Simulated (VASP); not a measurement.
Input of a VASP 6.6.1 run:

File POSCAR:

```
Bi
1.0
    2.3029109990      1.3295862852      4.0060322827
   -2.3029109990      1.3295862852      4.0060322827
    0.0000000000     -2.6591725704      4.0060322827
Bi
2
Direct
    0.2338900000      0.2338900000      0.2338900000
    0.7661100000      0.7661100000      0.7661100000
```

File INCAR.step1:

```
PREC = Accurate
ENCUT = 550
ISMEAR = -1
SIGMA = 0.03
LREAL = F
LASPH = T
NELM = 120
NBANDS = 22
GGA = PE
ALGO = Normal
EDIFF = 1E-5
LWAVE = T
LCHARG = F
GGA_COMPAT = F
```

INCAR.step2

```
PREC = Accurate
ENCUT = 550
EDIFF = 1E-6
ISMEAR = -1
SIGMA = 0.03
LREAL = F
LASPH = T
NELM = 120
ALGO = Normal
ISIF = 2
LWAVE = F
LCHARG = F
METAGGA = R2SCAN
LMIXTAU = T
NBANDS = 22
ISTART = 1
GGA_COMPAT = F
```

Contents of KPOINTS:

```
Automatic mesh
0
Gamma
  11 11 11
```

Potentials or basis: VASP PAW PBE potentials, release 64 (Bi_d).

Launch:

```bash
$ cat potpaw_PBE.64/Bi_d/POTCAR > POTCAR
$ cp INCAR.step1 INCAR
$ mpirun -np 1 vasp_std > vasp.out
$ cp INCAR.step2 INCAR
$ mpirun -np 1 vasp_std > vasp.out
```

Problem. Estimate the pressure.

Solution. -1.0 GPa.

Problem. What does it give for the band gap on the k mesh?

Solution. Zero (bands 15 and 16 overlap by 0.01 eV).

Problem. What does it give for the largest force?

Solution. 0.161 eV/Å.

Forces in eV/Å, atoms in the order of the input:
```
Bi   0.000  0.000 -0.161
Bi   0.000  0.000  0.161
```

Caveat: the PAW data sets were made with another functional, which shifts forces and pressure a little; spin-orbit coupling is left out, which moves the levels of the heavy elements.

Run time: the r2SCAN single point behind this (2 atoms in its input) took 22 min (wall time) on one MPI rank of virtual AMD Turin. The host was shared with other jobs.
